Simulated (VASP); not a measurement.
Input of a VASP 6.6.1 run:

POSCAR

```
Mg33O31
1.0
    8.4288080000      0.0000000000      0.0000000000
    0.0000000000      8.4288080000      0.0000000000
    0.0000000000      0.0000000000      8.4288080000
O Mg
31 33
Direct
    0.2487000000      0.9971690000      0.0033830000
    0.2490150000      0.0118200000      0.5014050000
    0.2488520000      0.4991530000      0.9885930000
    0.7484090000      0.9986820000      0.0019010000
    0.7468920000      0.9971360000      0.5016090000
    0.7468860000      0.4989940000      0.0033980000
    0.7615100000      0.4992840000      0.5014450000
    0.0003150000      0.2506150000      0.0013250000
    0.0028120000      0.2530780000      0.5003460000
    0.9994090000      0.7472170000      0.0030010000
    0.9979520000      0.7491380000      0.5029810000
    0.4969680000      0.2496620000      0.0030190000
    0.4988450000      0.2482060000      0.5030230000
    0.4974700000      0.7477670000      0.0011570000
    0.4888600000      0.7391530000      0.5023080000
    0.9994290000      0.9975640000      0.2532450000
    0.0002880000      0.9992730000      0.7500300000
    0.9976400000      0.4974490000      0.2515280000
    0.0028460000      0.5001880000      0.7473960000
    0.4974240000      0.9993530000      0.2529570000
    0.4970220000      0.9975610000      0.7507950000
    0.4894220000      0.4982150000      0.2606660000
    0.4988330000      0.4975700000      0.7526880000
    0.2471650000      0.2479570000      0.2515210000
    0.2499140000      0.2530930000      0.7474140000
    0.2479100000      0.7396130000      0.2607820000
    0.2473370000      0.7491340000      0.7526460000
    0.7472850000      0.2496680000      0.2532530000
    0.7489790000      0.2505970000      0.7500130000
    0.7490930000      0.7477340000      0.2529380000
    0.7473040000      0.7472720000      0.7508180000
    0.3450220000      0.5951710000      0.4044740000
    0.9970160000      0.9986060000      0.0019200000
    0.9909470000      0.0066560000      0.5012350000
    0.9907330000      0.4993320000      0.9936870000
    0.9908210000      0.4989800000      0.5015550000
    0.5001090000      0.0000920000      0.0004770000
    0.5002930000      0.0010060000      0.5024260000
    0.5002470000      0.4981700000      0.9997390000
    0.5471450000      0.4711250000      0.5299800000
    0.2490340000      0.2410260000      0.9936990000
    0.2487060000      0.2411280000      0.5015720000
    0.2478820000      0.7505580000      0.9996730000
    0.2209380000      0.7973860000      0.5298190000
    0.7483330000      0.2472850000      0.0019260000
    0.7563860000      0.2411700000      0.5012450000
    0.7498330000      0.7503970000      0.0004690000
    0.7507540000      0.7505900000      0.5024450000
    0.2478600000      0.0008370000      0.2499740000
    0.2490610000      0.0067130000      0.7594320000
    0.2200740000      0.4704420000      0.2027180000
    0.2487520000      0.4990190000      0.7593410000
    0.7498250000      0.0000880000      0.2501950000
    0.7483960000      0.9986690000      0.7532830000
    0.7505040000      0.4981400000      0.2499960000
    0.7564380000      0.4993470000      0.7594790000
    0.9935160000      0.2438020000      0.2501100000
    0.9987010000      0.2489850000      0.7515450000
    0.9961880000      0.7492880000      0.2512820000
    0.9937220000      0.7504810000      0.7565790000
    0.4989840000      0.2464930000      0.2512770000
    0.5002060000      0.2439680000      0.7566280000
    0.5130730000      0.7633200000      0.2372240000
    0.4990140000      0.7493020000      0.7542060000
```

The input INCAR.step1:

```
SYSTEM = Mg33O31
ALGO = Normal ; EDIFF = 1E-5
ENCUT = 520 ; GGA = PE
ISIF = 2 ; ISMEAR = -1
ISPIN = 2 ; LASPH = .TRUE.
LCHARG = .FALSE. ; LORBIT = 11
LREAL = Auto ; LUSENCCL = .FALSE.
LWAVE = .TRUE. ; MAGMOM = 0 0 0 0 0 0 0 0 0 0 0 0 0 0 0 0 0 0 0 0 0 0 0 0 0 0 0 0 0 0 0 0.143 0 0 0 0.143 0 0 0 0.143 0 0.143 0 0.143 0 0 0 0 0 0 0.143 0.143 0 0 0 0 0 0 0 0 0 0 0 0
NBANDS = 168 ; NELECT = 249.0
NELM = 150 ; PREC = Accurate
SIGMA = 0.05
```

File INCAR.step2:

```
SYSTEM = Mg33O31
ALGO = Normal ; EDIFF = 1E-6
ENCUT = 520 ; GGA = PE
HFSCREEN = 0.2079 ; ISIF = 2
ISMEAR = -1 ; ISPIN = 2
ISTART = 1 ; LASPH = .TRUE.
LCHARG = .FALSE. ; LHFCALC = .TRUE.
LORBIT = 11 ; LREAL = Auto
LUSENCCL = .FALSE. ; LWAVE = .FALSE.
MAGMOM = 0 0 0 0 0 0 0 0 0 0 0 0 0 0 0 0 0 0 0 0 0 0 0 0 0 0 0 0 0 0 0 0.143 0 0 0 0.143 0 0 0 0.143 0 0.143 0 0.143 0 0 0 0 0 0 0.143 0.143 0 0 0 0 0 0 0 0 0 0 0 0 ; NBANDS = 168
NELECT = 249.0 ; NELM = 150
PREC = Accurate ; PRECFOCK = Fast
SIGMA = 0.05
```

KPOINTS

```
k-points
0
G
  1 1 1
  0 0 0
```

Potentials or basis: VASP PAW PBE potentials, release 64 (O, Mg).

The run is started by

```sh
$ cat potpaw_PBE.64/O/POTCAR potpaw_PBE.64/Mg/POTCAR > POTCAR
$ cp INCAR.step1 INCAR
$ mpirun -np 1 vasp_gam > vasp.out
$ cp INCAR.step2 INCAR
$ mpirun -np 1 vasp_gam > vasp.out
```

Problem. Predict the site moments.

Solution. O +0.00, -0.00, +0.01, +0.02 (each value once); Mg +0.09, +0.00, +0.01, -0.00 (each value once) μB.

Problem. Predict the largest force.

Solution. 0.343 eV/Å.

Forces in eV/Å, atoms in the order of the input:
```
O    0.011  0.013 -0.015
O   -0.020 -0.075  0.015
O   -0.015 -0.015  0.072
O   -0.008 -0.009  0.004
O    0.012  0.013 -0.010
O    0.012  0.013 -0.015
O   -0.070 -0.019  0.012
O    0.017  0.017  0.012
O    0.039  0.038  0.004
O    0.002 -0.013 -0.008
O    0.139 -0.030  0.007
O   -0.017  0.001 -0.007
O   -0.027  0.139  0.002
O   -0.004 -0.003  0.052
O   -0.134 -0.135 -0.042
O    0.000  0.001  0.017
O    0.019 -0.016 -0.018
O    0.133  0.002  0.022
O    0.037  0.002 -0.041
O   -0.005 -0.045  0.000
O   -0.012  0.006 -0.001
O   -0.145  0.044  0.144
O   -0.025 -0.007 -0.135
O    0.005  0.136  0.022
O    0.001  0.038 -0.041
O    0.046 -0.144  0.141
O   -0.010 -0.024 -0.139
O   -0.001  0.003  0.019
O   -0.014  0.017 -0.016
O   -0.046 -0.005  0.001
O    0.006 -0.012 -0.004
Mg   0.199  0.199 -0.196
Mg   0.001  0.004 -0.003
Mg  -0.031  0.010  0.007
Mg  -0.031 -0.004 -0.006
Mg  -0.250 -0.018  0.018
Mg   0.001  0.009 -0.008
Mg   0.039  0.056  0.007
Mg   0.040 -0.011 -0.061
Mg   0.127 -0.041  0.034
Mg  -0.004 -0.029 -0.007
Mg  -0.019 -0.249  0.018
Mg  -0.011  0.037 -0.057
Mg  -0.044  0.128  0.038
Mg   0.004  0.002 -0.002
Mg   0.010 -0.029  0.006
Mg   0.008  0.000 -0.008
Mg   0.055  0.037  0.007
Mg  -0.008  0.059 -0.037
Mg  -0.007  0.009  0.031
Mg  -0.032 -0.034 -0.119
Mg  -0.019 -0.018  0.254
Mg   0.006  0.008 -0.001
Mg   0.002  0.001 -0.001
Mg   0.063 -0.009 -0.038
Mg   0.009 -0.007  0.031
Mg  -0.021 -0.020 -0.004
Mg  -0.014 -0.014  0.013
Mg  -0.046  0.018 -0.021
Mg  -0.021  0.007  0.026
Mg   0.021 -0.048 -0.021
Mg   0.006 -0.022  0.026
Mg   0.020  0.023 -0.022
Mg   0.019  0.017  0.045
```

Caveat: the k points lie up to 0.75 Å⁻¹ apart; the cell carries a net charge on a neutralising background, which shifts energy and pressure; the PAW data sets were made with another functional, which shifts forces and pressure a little.

The HSE06 single point behind this (64 atoms in its input) took 6.2 min on one NVIDIA H100 GPU, with one MPI rank of Intel Xeon 8481C. The host was shared with other jobs.
